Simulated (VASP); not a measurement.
Runs of VASP 6.6.1 on Li. The structure is that of space group Fm-3m (No. 225), or close to it. The cells are those of the table. This isn't the form of Li at room conditions, which is bcc.

```csv
cell,k mesh,gap on the mesh (eV),pressure (GPa)
"a = 2.865 Å, angles 60.0°, 1 atom",18 × 18 × 18,none,(a)
"a = 2.764 Å, angles 60.0°, 1 atom",18 × 18 × 18,none,4.3
"a = 2.684 Å, angles 60.0°, 1 atom",16 × 16 × 16,none,7.3
"a = 2.607 Å, angles 60.0°, 1 atom",18 × 18 × 18,none,11.0
"a = 2.684 Å, angles 60.0°, 1 atom",18 × 18 × 18,none,7.3
```

Alike in all rows: task single point; level PBEsol+D3(BJ); potentials or basis VASP PAW PBE potentials, release 64 (Li_sv); no spin polarisation; cutoff (eV) 750; smearing gaussian 0.1 eV.

Question: Estimate the missing entries.

Answer: (a) 1.6.

Caveats: the PAW data sets were made with another functional, which shifts forces and pressure a little; the cell stands under pressure (at least some runs).

A gap of «none» marks levels without a gap at the run's occupations.

Time and hardware: 5 timed runs behind this (PBEsol+D3(BJ) single point) took 9.7 to 24 s of wall time each (median 16 s), on one MPI rank of Intel Xeon (Emerald Rapids) or Intel Xeon 8481C. Launch command: `mpirun -np 1 vasp_std > vasp.out`. The hosts were shared with other jobs, which can slow a run.
